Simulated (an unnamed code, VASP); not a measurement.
## ZrO2 in VASP and in the unnamed code

```
Zr O
1.0
     5.18167    0.00000   -0.00491
     0.00000    5.25490    0.00000
    -0.88357    0.00000    5.28462
Zr O
4 8
Direct
  0.72393 0.95720 0.79050
  0.72393 0.54280 0.29050
  0.27607 0.45720 0.70950
  0.27607 0.04280 0.20950
  0.06808 0.16732 0.84436
  0.06808 0.33268 0.34436
  0.55045 0.25752 0.02224
  0.44955 0.75752 0.47776
  0.55045 0.24248 0.52224
  0.44955 0.74248 0.97776
  0.93192 0.66732 0.65564
  0.93192 0.83268 0.15564
```

Alike in both runs: task relaxation of cell and atoms; functional PBE; dispersion D3(BJ); k mesh 6 × 4 × 4; occupations gaussian, width 0.02 eV; no spin polarisation.

```csv
,VASP,unnamed code
version,VASP 6.6.1,unnamed code
potentials or method,"VASP PAW PBE potentials, release 64 (Zr_sv, O), cutoff 600 eV","scalar-relativistic, plane waves, PAW"
valence electrons in the cell,96,96
```

The unnamed code gave:

```
gap on the k mesh at the Fermi level, each at its own relaxed structure (eV) : 3.64
relaxed volume (Å³/atom)                                                     : 11.78
relaxed cell length with the largest relative difference (Å)                 : 5.321
```

What did VASP give for the same quantities?

gap on the k mesh at the Fermi level, each at its own relaxed structure (eV): 3.63; relaxed volume (Å³/atom): 11.81; relaxed cell length with the largest relative difference (Å): 5.332.

How long it took:

|  | VASP | unnamed code |
| --- | --- | --- |
| wall time | not given | 178 s |
| run on | 1 core | 1 thread |
| processor | Intel Xeon Platinum 8259CL (Skylake/Cascade Lake) | Arm Neoverse V2 |
| launch command | `mpirun -np 1 vasp_std > vasp.out` | `dft run input.yaml --threads 1 --pin off --max-ram 2560MiB --backend cpu --events-out ev --progress --plain --runs-dir out` |

Each time is that of a single run on a host shared with other jobs, which can slow it. The unnamed code's time covers its whole relaxation, of 9 steps. The unnamed code was a development build. These times show the scale of the cost.
